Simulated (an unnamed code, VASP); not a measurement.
Cu: VASP beside the unnamed code

The input INCAR:

```
PREC = Accurate ; ENCUT = 820
EDIFF = 1E-6 ; ISMEAR = 0
SIGMA = 0.15 ; LREAL = F
LASPH = T ; NELM = 120
ALGO = Normal ; ISIF = 2
LWAVE = F ; LCHARG = F
GGA = CA ; NBANDS = 16
GGA_COMPAT = F
```

The input KPOINTS:

```
regular mesh
0
Gamma
  24 24 24
```

POSCAR

```
Cu
1.0
   -1.4080868461      1.4080868461      1.3229377452
    1.4080868461     -1.4080868461      1.3229377452
    1.4080868461      1.4080868461     -1.3229377452
Cu
1
Direct
    0.0000000000      0.0000000000      0.0000000000
```

Input for the unnamed code:

```yaml
crystal:
  lattice:
    - [-1.4080868461, 1.4080868461, 1.3229377452]
    - [1.4080868461, -1.4080868461, 1.3229377452]
    - [1.4080868461, 1.4080868461, -1.3229377452]
  atoms:
    - { symbol: Cu, position: [0.0, 0.0, 0.0] }
basis:
  ecutwfc: 520.0
kpoints:
  mp_grid: { grid: [24, 24, 24] }
hamiltonian:
  xc: lda
  pseudopotentials: { kind: paw, paw: { folder: soft_1 } }
scf:
  occupations: { method: gaussian, width: 0.15 }
output:
  forces: true
  stress: true
  eigenvalues: true
```

Alike in both runs: task single point; functional LDA; k mesh 24 × 24 × 24; occupations gaussian, width 0.15 eV; no spin polarisation.

|  | VASP | unnamed code |
| --- | --- | --- |
| version | VASP 6.6.1 | unnamed code |
| potentials or method | VASP PAW LDA potentials, release 64 (Cu_sv_GW) | scalar-relativistic, plane waves, PAW |
| plane-wave cutoff (eV) | 820 | 520 |
| valence electrons in the cell | 19 | 19 |

The unnamed code gave:

| Item | Value |
| --- | --- |
| gap on the k mesh at the Fermi level (eV) | none |
| pressure (GPa) | 8.4 |
| traceless stress, the component that is largest in VASP (GPa) | 0.22 |

Question: Which values does VASP return?

Answer: gap on the k mesh at the Fermi level (eV): none; pressure (GPa): 7.8; traceless stress, the component that is largest in VASP (GPa): 0.23.

The unnamed code warns that its potentials were made for another functional, while VASP's fit it. LDA's correlation is that of Perdew and Zunger in VASP and of Perdew and Wang (1992) in the unnamed code. A gap of «none» marks a metal or a gap that the smearing closes.

Run times:

- unnamed code: 4.2 s of wall time on 1 thread of an AMD EPYC 9R45 (Zen 5), started by `dft run input.yaml --threads 1 --pin off --max-ram 2048MiB --backend cpu --events-out ev --progress --plain --runs-dir out`.

Each run was timed once on a host shared with other jobs, which can slow it. A time includes anything else that the run computed. The unnamed code was a development build. These times show the scale of the cost.
